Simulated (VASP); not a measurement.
# WSe2 in VASP: single point with PBEsol+D3(BJ)

Aim: the single point of WSe2 with PBEsol+D3(BJ).

All numbers are computed with VASP 6.6.1; they aren't measurements. Logs are shortened: lines on timing, memory, paths and dates and some standing lists are left out, and cuts for length are marked.

## (1) The cell of the first run

The cell holds a slab with vacuum, 3 atoms: a = 3.240 Å, b = 3.240 Å, c = 21.560 Å, α = 90.00°, β = 90.00°, γ = 120.00°.

## (2) Single point, PBEsol+D3(BJ)

INCAR reads:

```
SYSTEM = WSe2
ALGO     = Normal         ! electronic algorithm
DIPOL    = 0.5 0.5 0.429
EDIFF    = 1E-6           ! SCF threshold, eV
ENCUT    = 400            ! plane-wave cutoff, eV
GGA      = PS             ! functional
GGA_COMPAT= .False.      
IDIPOL   = 3            
ISIF     = 2              ! what is computed and relaxed
ISMEAR   = 0              ! smearing method
IVDW     = 12             ! dispersion correction
LASPH    = .True.         ! aspherical terms in the spheres
LCHARG   = .True.         ! write CHGCAR
LDIPOL   = .True.       
LELF     = .True.         ! ELF
LREAL    = .False.        ! projectors in reciprocal space
LVACPOTAV= .True.       
LVHAR    = .True.       
LWAVE    = .False.        ! write WAVECAR
NBANDS   = 20             ! bands
NELM     = 120            ! most SCF steps
NELMDL   = -8           
PREC     = Accurate       ! precision mode
SIGMA    = 0.04           ! smearing width, eV
```

KPOINTS reads:

```
k-points
0
Gamma
  12 12 1
  0 0 0
```

POSCAR reads:

```
WSe2
1.0
    3.2404360809      0.0000000000      0.0000000000
   -1.6202180404      2.8062999654      0.0000000000
    0.0000000000      0.0000000000     21.5600000000
Se W
2 1
Direct
    0.6666666667      0.3333333333      0.3513797059
    0.6666666667      0.3333333333      0.5071765216
    0.3333333333      0.6666666667      0.4293391433
```

Potentials or basis: VASP PAW PBE potentials, release 64 (Se, W_sv).

Started as:

```sh
$ cat potpaw_PBE.64/Se/POTCAR potpaw_PBE.64/W_sv/POTCAR > POTCAR
$ mpirun -np 1 vasp_std > vasp.out
```

OUTCAR:

```text
SYSTEM = WSe2
   EDIFF = 1E-6
   ENCUT = 400
   GGA = PS
   ISIF = 2
   ISMEAR = 0
   IVDW = 12
   LASPH = .True.
   LREAL = .False.
   NELM = 120
   NELMDL = -8
   PREC = Accurate
 IVDW          = 12

 ion  position               nearest neighbor table
   1  0.667  0.333  0.351-   3 2.52   3 2.52   3 2.52
   2  0.667  0.333  0.507-   3 2.51   3 2.51   3 2.51
   3  0.333  0.667  0.429-   2 2.51   2 2.51   2 2.51   1 2.52   1 2.52   1 2.52

  LATTYP: Found a hexagonal cell.
 ALAT       =     3.2404360809
 C/A-ratio  =     6.6534254840

  Lattice vectors:

 A1 = (   3.2404360809,   0.0000000000,   0.0000000000)
 A2 = (  -1.6202180404,   2.8062999654,   0.0000000000)
 A3 = (   0.0000000000,   0.0000000000,  21.5600000000)

Analysis of symmetry for initial positions (statically):
=====================================================================
 Subroutine PRICEL returns:
 Original cell was already a primitive cell.

 Routine SETGRP: Setting up the symmetry group for a
 hexagonal supercell.

 Subroutine GETGRP returns: Found  6 space group operations
 (whereof  6 operations were pure point group operations)
 out of a pool of 24 trial point group operations.

The static configuration has the point symmetry C_3v.

Analysis of symmetry for dynamics (positions and initial velocities):
=====================================================================
 Subroutine PRICEL returns:
 Original cell was already a primitive cell.

 Routine SETGRP: Setting up the symmetry group for a
 hexagonal supercell.

 Subroutine GETGRP returns: Found  6 space group operations
 (whereof  6 operations were pure point group operations)
 out of a pool of 24 trial point group operations.

The dynamic configuration has the point symmetry C_3v.

 Subroutine INISYM returns: Found  6 space group operations
 (whereof  6 operations are pure point group operations),
 and found     1 'primitive' translations

----------------------------------------------------------------------------------------

                                     Primitive cell

  volume of cell :     196.0588

  direct lattice vectors                    reciprocal lattice vectors
     3.240436081  0.000000000  0.000000000     0.308600440  0.178170547  0.000000000
    -1.620218040  2.806299965  0.000000000     0.000000000  0.356341094  0.000000000
     0.000000000  0.000000000 21.560000000     0.000000000  0.000000000  0.046382189

  length of vectors
     3.240436081  3.240436081 21.560000000     0.356341094  0.356341094  0.046382189

  position of ions in fractional coordinates (direct lattice)
     0.666666667  0.333333333  0.351379706
     0.666666667  0.333333333  0.507176522
     0.333333333  0.666666667  0.429339143

  ion indices of the primitive-cell ions
   primitive index   ion index
                 1           1
                 2           2
                 3           3

----------------------------------------------------------------------------------------

 KPOINTS: k-points

Automatic generation of k-mesh.
 Grid dimensions read from file:
 generate k-points for:   12   12    1

 Generating k-lattice:

  Cartesian coordinates                     Fractional coordinates (reciprocal lattice)
     0.025716703  0.014847546  0.000000000     0.083333333  0.000000000  0.000000000
     0.000000000  0.029695091  0.000000000     0.000000000  0.083333333  0.000000000
     0.000000000  0.000000000  0.046382189     0.000000000  0.000000000  1.000000000

  Length of vectors
     0.029695091  0.029695091  0.046382189

  Shift w.r.t. Gamma in fractional coordinates (k-lattice)
     0.000000000  0.000000000  0.000000000

 Subroutine IBZKPT returns following result:
 ===========================================

 Found     19 irreducible k-points:

 Following reciprocal coordinates:
            Coordinates               Weight
  0.000000  0.000000  0.000000      1.000000
  0.083333  0.000000  0.000000      6.000000
  0.166667  0.000000  0.000000      6.000000
  0.250000  0.000000  0.000000      6.000000
  0.333333  0.000000  0.000000      6.000000
  0.416667  0.000000  0.000000      6.000000
[... 11 lines left out ...]
  0.333333  0.250000  0.000000     12.000000
  0.333333  0.333333  0.000000      2.000000
   k-points           NKPTS =     19   k-points in BZ     NKDIM =     19   number of bands    NBANDS=     20
   number of dos      NEDOS =    301   number of ions     NIONS =      3
   total plane-waves  NPLWV =  82944
   dimension x,y,z NGX =    24 NGY =   24 NGZ =  144
   dimension x,y,z NGXF=    48 NGYF=   48 NGZF=  288
   ions per type =               2   1
   NGX,Y,Z   is equivalent  to a cutoff of  12.31, 12.31, 11.10 a.u.
   NGXF,Y,Z  is equivalent  to a cutoff of  24.63, 24.63, 22.21 a.u.
 SYSTEM =  WSe2
   PREC   = accura    normal or accurate (medium, high low for compatibility)
   ISTART =      0    job   : 0-new  1-cont  2-samecut
   ICHARG =      2    charge: 1-file 2-atom 10-const
   ISPIN  =      1    spin polarized calculation?
   LNONCOLLINEAR =      F non collinear calculations
   LSORBIT =      F    spin-orbit coupling
   LASPH  =      T    aspherical Exc in radial PAW
   ENCUT  =  400.0 eV  29.40 Ry    5.42 a.u.   5.28  5.28 35.16*2*pi/ulx,y,z
   NELM   =    120;   NELMIN=  2; NELMDL= -8     # of ELM steps
   EDIFF  = 0.1E-05   stopping-criterion for ELM
   LREAL  =      F    real-space projection
   EDIFFG = 0.1E-04   stopping-criterion for IOM
   NSW    =      0    number of steps for IOM
   IBRION =     -1    ionic relax: 0-MD 1-quasi-New 2-CG
   NFREE  =      0    steps in history (QN), initial steepest desc. (CG)
   ISIF   =      2    stress and relaxation
   ISYM   =      2    0-nonsym 1-usesym 2-fastsym
   POTIM  = 0.5000    time-step for ionic-motion
   TEBEG  =    0.0;   TEEND  =   0.0 temperature during run
   PSTRESS=    0.0 pullay stress
   NELECT =      26.0000    total number of electrons
   NUPDOWN=      -1.0000    fix difference up-down
   EMIN   =  10.00;   EMAX   =-10.00  energy-range for DOS
   EFERMI =   0.00;   METHOD = LEGACY
   ISMEAR =     0;   SIGMA  =   0.04  broadening in eV -4-tet -1-fermi 0-gaus
   EFERMI_NEDOS =   21; number of points for ismear=-14 and -15
   IALGO  =     38    algorithm
   IMIX   =      4    mixing-type and parameters
     AMIX     =   0.40;   BMIX     =  1.00
     AMIX_MAG =   1.60;   BMIX_MAG =  1.00
  volume/ion in A,a.u.               =      65.35       441.02
  Fermi-wavevector in a.u.,A,eV,Ry     =   0.834841  1.577621  9.482713  0.696960
  Thomas-Fermi vector in A             =   1.948300
   LORBIT       =      0    0 simple, 1 ext, 2 COOP (PROOUT), +10 PAW based schemes
   GGA     = PS    functional components
   LHFCALC =     F    Hartree Fock is set to
   AEXX    =    0.0000 exact exchange contribution
   IVDW    =    12    specifies the selected vdW correction
   LEPSILON=     F    determine dielectric tensor
   LRPA    =     F    only Hartree local field effects (RPA)
 non-spin polarized calculation
 Gauss-broadening in eV      SIGMA  =   0.04
  energy-cutoff  :      400.00
  volume of cell :      196.06
 maximum number of plane-waves:      3587
 NGX is ok and might be reduce to    24
   NGX = 11   NGY = 11   NGZ = 71

 dipolmoment           0.000000      0.000000     -0.000000 electrons x Angstroem

 number of electron      26.0000005 magnetization

 dipolmoment           0.000000      0.000000      0.000119 electrons x Angstroem

 Free energy of the ion-electron system (eV)
  ---------------------------------------------------
  ext. energy  EPLUGINS =         0.00000000
  ---------------------------------------------------
  free energy    TOTEN  =       -23.22422266 eV

  energy without entropy =      -23.22422266  energy(sigma->0) =      -23.22422266

 E-fermi :  -1.5136     XC(G=0):  -3.8146

 val. band max:       -1.7213191386   @ k =   0.3333   0.3333   0.0000
 cond. band min:      -0.0672896567   @ k =   0.1667   0.1667   0.0000
 fundamental gap:      1.6540294818
 Fermi energy:        -1.5136314469

 k-point     1 :       0.0000    0.0000    0.0000
  band No.  band energies     occupation
      1     -75.6269      2.00000
      2     -39.9164      2.00000
      3     -39.7346      2.00000
      4     -39.7346      2.00000
      5     -16.7257      2.00000
      6     -15.4217      2.00000
[... 12 lines left out ...]
     19       3.1071      0.00000
     20       3.4720      0.00000

 k-point     2 :       0.0833    0.0000    0.0000
  band No.  band energies     occupation
      1     -75.6260      2.00000
      2     -39.9128      2.00000
      3     -39.7535      2.00000
      4     -39.7390      2.00000
      5     -16.6133      2.00000
      6     -15.3645      2.00000
[... 12 lines left out ...]
     19       3.2511      0.00000
     20       3.7121      0.00000

 k-point     3 :       0.1667    0.0000    0.0000
  band No.  band energies     occupation
      1     -75.6236      2.00000
      2     -39.9029      2.00000
      3     -39.8047      2.00000
      4     -39.7510      2.00000
      5     -16.2902      2.00000
      6     -15.2004      2.00000
[... 12 lines left out ...]
     19       3.6568      0.00000
     20       4.1621      0.00000

 k-point     4 :       0.2500    0.0000    0.0000
  band No.  band energies     occupation
      1     -75.6204      2.00000
      2     -39.8893      2.00000
      3     -39.8739      2.00000
      4     -39.7673      2.00000
      5     -15.8017      2.00000
      6     -14.9547      2.00000
[... 314 lines left out ...]
 k-point    18 :       0.3333    0.2500    0.0000
  band No.  band energies     occupation
      1     -75.6127      2.00000
      2     -39.9625      2.00000
      3     -39.8796      2.00000
      4     -39.8571      2.00000
      5     -14.3038      2.00000
      6     -14.2098      2.00000
[... 12 lines left out ...]
     19       5.5112      0.00000
     20       6.7723      0.00000

 k-point    19 :       0.3333    0.3333    0.0000
  band No.  band energies     occupation
      1     -75.6122      2.00000
      2     -39.9407      2.00000
      3     -39.9129      2.00000
      4     -39.8553      2.00000
      5     -14.2035      2.00000
      6     -14.1555      2.00000
[... 12 lines left out ...]
     19       4.9059      0.00000
     20       7.0043      0.00000

------------------------ aborting loop because EDIFF is reached ----------------------------------------

 Edisp (eV)   -0.87699

 E8    (eV) :    -0.6112

  FORCE on cell =-STRESS in cart. coord.  units (eV):
  Direction    XX          YY          ZZ          XY          YZ          ZX
  --------------------------------------------------------------------------------------
  -------------------------------------------------------------------------------------
  Total       0.15577     0.15577     0.25628     0.00000     0.00000     0.00000
  in kB       1.27293     1.27293     2.09429     0.00000     0.00000     0.00000
  external pressure =        1.55 kB  Pullay stress =        0.00 kB

 VOLUME and BASIS-vectors are now :
 -----------------------------------------------------------------------------
  energy-cutoff  :      400.00
  volume of cell :      196.06
      direct lattice vectors                 reciprocal lattice vectors
     3.240436081  0.000000000  0.000000000     0.308600440  0.178170547  0.000000000
    -1.620218040  2.806299965  0.000000000     0.000000000  0.356341094  0.000000000
     0.000000000  0.000000000 21.560000000     0.000000000  0.000000000  0.046382189

 POSITION                                       TOTAL-FORCE (eV/Angst)
 -----------------------------------------------------------------------------------
      1.62022      0.93543      7.57575        -0.000000     -0.000000     -0.066127
      1.62022      0.93543     10.93473        -0.000000      0.000000      0.107085
     -0.00000      1.87087      9.25655         0.000000     -0.000000     -0.040959
 -----------------------------------------------------------------------------------
    total drift:                                0.000000     -0.000000     -0.000331

  FREE ENERGIE OF THE ION-ELECTRON SYSTEM (eV)
  ---------------------------------------------------
  free  energy   TOTEN  =       -24.1012147600 eV

  energy  without entropy=      -24.1012147600  energy(sigma->0) =      -24.10121476

 vacuum level on the upper side and lower side of the slab         3.393         3.391
```

Run time: 98 s. Hardware: 1 thread of Intel Xeon (Emerald Rapids), shared host; peak memory 0.29 GiB.

What came out:

```
Free energy                : -24.1012 eV
Largest force              : 0.107 eV/Å
Band gap on the k mesh     : 1.65 eV (least direct gap 1.81 eV)
Dispersion energy per atom : -0.292 eV
```

Forces on the atoms (eV/Å):
```
Se   0.000  0.000 -0.066
Se   0.000  0.000  0.107
W    0.000  0.000 -0.041
```

Caveat: the PAW data sets were made with another functional, which shifts forces and pressure a little; spin-orbit coupling is left out, which moves the levels of the heavy elements.
